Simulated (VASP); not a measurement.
Input of a VASP 6.6.1 run:

The input INCAR:

```
PREC     = Accurate       # precision mode
ENCUT    = 600            # plane-wave cutoff, eV
EDIFF    = 1E-6           # SCF threshold, eV
ISMEAR   = 0              # smearing method
SIGMA    = 0.02           # smearing width, eV
LREAL    = F              # projectors in reciprocal space
LASPH    = T              # aspherical terms in the spheres
NELM     = 120            # most SCF steps
ALGO     = Normal         # electronic algorithm
ISIF     = 2              # what is computed and relaxed
LWAVE    = F              # write WAVECAR
LCHARG   = T              # write CHGCAR
GGA      = PE             # functional
LELF     = T              # ELF
LVHAR    = T            
NBANDS   = 50             # bands
GGA_COMPAT= F
```

The input KPOINTS:

```
regular mesh
0
Gamma
  6 6 6
```

POSCAR

```
ScAl7N8
1.0
    3.3716095307      0.0000000000      4.2149199234
    3.3716095307      0.0000000000     -4.2149199234
   -3.3716095307      5.8540103963      0.0000000000
Sc Al N
1 7 8
Direct
    0.1677110421      0.1677110421      0.3354220843
    0.1692348952      0.1692348952      0.8338450304
    0.6653910108      0.6653910108      0.3307820216
    0.6646101352      0.6646101352      0.8338450304
    0.0812533326      0.5812533326      0.1625066651
    0.5812533326      0.0812533326      0.1625066651
    0.0816998083      0.5886773201      0.6703771285
    0.5886773201      0.0816998083      0.6703771285
    0.4253858969      0.9092861106      0.3346720076
    0.9092861106      0.4253858969      0.3346720076
    0.4161389901      0.9161389901      0.8322779801
    0.9161389901      0.4161389901      0.8322779801
    0.3395765065      0.3395765065      0.1562855856
    0.3423881987      0.3423881987      0.6847763974
    0.8167090792      0.8167090792      0.1562855856
    0.8345453510      0.8345453510      0.6690907021
```

Potentials or basis: VASP PAW PBE potentials, release 64 (Sc_sv, Al, N).

Launch:

```sh
$ cat potpaw_PBE.64/Sc_sv/POTCAR potpaw_PBE.64/Al/POTCAR potpaw_PBE.64/N/POTCAR > POTCAR
$ mpirun -np 1 vasp_std > vasp.out
```

Task: What does it give for the band gap on the k mesh?

Result: 2.93 eV.

Task: Estimate the pressure.

Result: -0.1 GPa.

Task: What does it give for the largest force?

Result: 0.063 eV/Å.

Forces on the atoms (eV/Å):
```
Sc   0.000  0.000  0.000
Al   0.002  0.001  0.000
Al   0.000 -0.002  0.000
Al  -0.002  0.001  0.000
Al   0.000 -0.001  0.000
Al   0.000 -0.001  0.000
Al   0.000  0.000 -0.001
Al   0.000  0.000  0.001
N    0.000  0.001  0.045
N    0.000  0.001 -0.045
N    0.000 -0.001  0.000
N    0.000 -0.001  0.000
N    0.052 -0.031  0.000
N    0.000  0.063  0.000
N   -0.052 -0.031  0.000
N    0.000  0.000  0.000
```

A k mesh can miss the band edges.

Timing: the PBE single point behind this (16 atoms in its input) took 15 min of wall time on one MPI rank of virtual AMD Turin. The host was shared with other jobs.
